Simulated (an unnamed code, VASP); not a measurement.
Two plane-wave programs on Cu2O

```
Cu O
1.0
     4.26000    0.00000    0.00000
     0.00000    4.26000    0.00000
     0.00000    0.00000    4.26000
Cu O
4 2
Direct
  0.75000 0.25000 0.75000
  0.75000 0.75000 0.25000
  0.25000 0.75000 0.75000
  0.25000 0.25000 0.25000
  0.50000 0.50000 0.50000
  0.00000 0.00000 0.00000
```

Alike in both runs: task single point; functional r2SCAN; dispersion D4; k mesh 6 × 6 × 6; occupations fermi-dirac, width 0.05 eV; no spin polarisation.

|  | VASP | unnamed code |
| --- | --- | --- |
| version | VASP 6.6.1 | unnamed code |
| potentials or method | VASP PAW PBE potentials, release 64 (Cu, O) | unnamed-code PAW |
| plane-wave cutoff (eV) | 660 | 500 |
| valence electrons in the cell | 56 | 88 |

|  | VASP | unnamed code | unnamed code less VASP |
| --- | --- | --- | --- |
| gap on the k mesh at the Fermi level (eV) | 0.77 | 0.77 | +0.005 |
| least direct gap on the mesh (eV) | 0.77 | 0.77 | +0.005 |
| pressure (GPa) | -1.8 | -2.6 | -0.75 |

VASP's potentials were made for PBE, not for r2SCAN. VASP's potentials hold 56 valence electrons a cell and the unnamed code's 88, so a difference there can come from the potentials and not from the codes.

Time and hardware:

- unnamed code: 6 s of wall time on 2 threads of an Arm Neoverse V1, started by `dft run input.yaml --threads 2 --pin off --max-ram 5120MiB --backend cpu --events-out ev --progress --plain --runs-dir out`.

Each time is that of a single run on a host shared with other jobs, which can slow it. A run may also have computed things that aren't shown. The unnamed code was a development build. These times show the scale of the cost.
